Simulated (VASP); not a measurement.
TbGa2O3:

```xyz
6
Lattice="5.2668 -2.2904 0.0000 5.2668 2.2904 0.0000 -0.0756 0.0000 3.5040" Properties=species:S:1:pos:R:3 pbc="T T T"
Tb    0.0000    0.0000    0.0000
Ga    6.8789    0.0000    1.7772
Ga    3.5790    0.0000    1.7268
O     9.0192    0.0000    1.7193
O     5.2668    0.0000    0.0000
O     1.4388    0.0000    1.7847
```

The cell was generated, and may not be a known phase.

| Property | Result |
| --- | --- |
| Program | VASP 6.6.1 |
| Task | relaxation of cell and atoms |
| Functional | PBE |
| Potentials or basis | VASP PAW PBE potentials, release 64 (Tb_3, Ga_d, O), 4f in core |
| Cutoff | 600 eV |
| k mesh | 4 × 4 × 5 |
| Occupations | gaussian, width 0.2 eV |
| Spin | no spin polarisation |

At the start: pressure 9.5 GPa; volume 14.09 Å³/atom.

Where does the relaxation end?

Over 5 steps the energy falls by 34.9 meV/atom and the volume is 15.30 Å³/atom (+8.6 %); space group C2/m (No. 12, to 0.1 Å) before and after.

Step by step:
```tsv
step	energy change (eV)	largest force (eV/Å)	pressure (GPa)	volume (Å³)
1	0.0000	0.1154	9.54	84.54
2	-0.1493	0.3862	-3.87	95.22
3	-0.1975	0.2656	-0.02	91.44
4	-0.2039	0.1621	0.00	91.55
5	-0.2093	0.0536	0.08	91.78
```

Final structure:
```xyz
6
Lattice="5.4684 -2.3503 -0.0074 5.4684 2.3503 -0.0074 -0.0834 0.0000 3.5705" Properties=species:S:1:pos:R:3 pbc="T T T"
Tb    0.0000    0.0000    0.0000
Ga    7.1460    0.0000    1.8030
Ga    3.7074    0.0000    1.7527
O     9.3994    0.0000    1.7410
O     5.4684    0.0000   -0.0074
O     1.4540    0.0000    1.8147
```

Caveat: the k points lie up to 0.36 Å⁻¹ apart in the final cell, too coarse for converged energies and pressures of a metal; an odd number of electrons without spin polarisation forces a metal; a magnetic or distorted state may lie lower; the run has no spin polarisation; the relaxation stopped at a loose force limit of 0.08 eV/Å, so its end isn't a converged minimum.

The PBE cell relaxation behind this (6 atoms in its input) took 4.5 min of wall time on one MPI rank of Intel Xeon 6975P-C (Granite Rapids). Command: `mpirun -np 1 vasp_std > vasp.out`. The host was shared, so the time is rough.
